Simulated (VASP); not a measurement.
Set up this calculation in VASP 6.6.1, as the native input.

| Property | Result |
| --- | --- |
| Task | single point |
| Functional | r2SCAN |
| Potentials or basis | VASP PAW PBE potentials, release 64 (Cd, Se) |
| Cutoff | 520 eV |
| k mesh | 8 × 8 × 8 |
| Occupations | fermi-dirac, width 0.02 eV |
| Spin | non-collinear spin, zero start, spin-orbit coupling |
| Starting moments | [[0.0, 0.0, 0.0], [0.0, 0.0, 0.0]] μB |
| Dipole correction | no |
| Further INCAR settings | ALGO = Normal; EDIFF = 1e-06; NBANDS = 30 |

CdSe:

```
Cd Se
1.0
     0.00000    2.97575    2.97575
     2.97575    0.00000    2.97575
     2.97575    2.97575    0.00000
Cd Se
1 1
Cartesian
  0.0000 0.0000 0.0000
  1.4879 1.4879 1.4879
```

This cell differs from its parent crystal: strain -3.0%.

One way to write it, as run:

POSCAR

```
CdSe
1.0
    0.0000000000      2.9757475364      2.9757475364
    2.9757475364      0.0000000000      2.9757475364
    2.9757475364      2.9757475364      0.0000000000
Cd Se
1 1
Direct
    0.0000000000      0.0000000000      0.0000000000
    0.2500000000      0.2500000000      0.2500000000
```

INCAR.step1

```
PREC = Accurate
ENCUT = 520
ISMEAR = -1
SIGMA = 0.02
LREAL = False
LASPH = True
NELM = 150
LNONCOLLINEAR = True
MAGMOM = 0 0 0 0 0 0
LSORBIT = True
GGA_COMPAT = False
NBANDS = 30
GGA = PE
ALGO = Normal
EDIFF = 1E-4
LWAVE = True
LCHARG = False
```

INCAR.step2

```
PREC = Accurate
ENCUT = 520
EDIFF = 1E-6
ISMEAR = -1
SIGMA = 0.02
LREAL = False
LASPH = True
NELM = 150
ALGO = Normal
ISIF = 2
LWAVE = False
LCHARG = False
LNONCOLLINEAR = True
MAGMOM = 0 0 0 0 0 0
LORBIT = 11
LSORBIT = True
GGA_COMPAT = False
LORBMOM = True
METAGGA = R2SCAN
LMIXTAU = True
NBANDS = 30
ISTART = 1
```

KPOINTS

```
regular mesh
0
Gamma
  8 8 8
```

Potentials or basis: VASP PAW PBE potentials, release 64 (Cd, Se).

Command:

```bash
$ cat potpaw_PBE.64/Cd/POTCAR potpaw_PBE.64/Se/POTCAR > POTCAR
$ cp INCAR.step1 INCAR
$ mpirun -np 1 vasp_ncl > vasp.out
$ cp INCAR.step2 INCAR
$ mpirun -np 1 vasp_ncl > vasp.out
```

It gave:

The pressure is 6.1 GPa and the net moment is 0.00 μB per cell. The valence electrons inside the program's atomic spheres are Cd 10.36; Se 3.95.

Caveat: the cell differs from its parent crystal (strain -3.0%); the cell stands under pressure; the structure was generated, so it needn't be the stable form of CdSe; the PAW data sets were made with another functional, which shifts forces and pressure a little.

Run time: 8.1 min on 1 thread of Intel(R) Xeon(R) Platinum 8259CL CPU @ 2.50GHz (Skylake/Cascade Lake), on a shared host, peak memory 0.42 GiB.
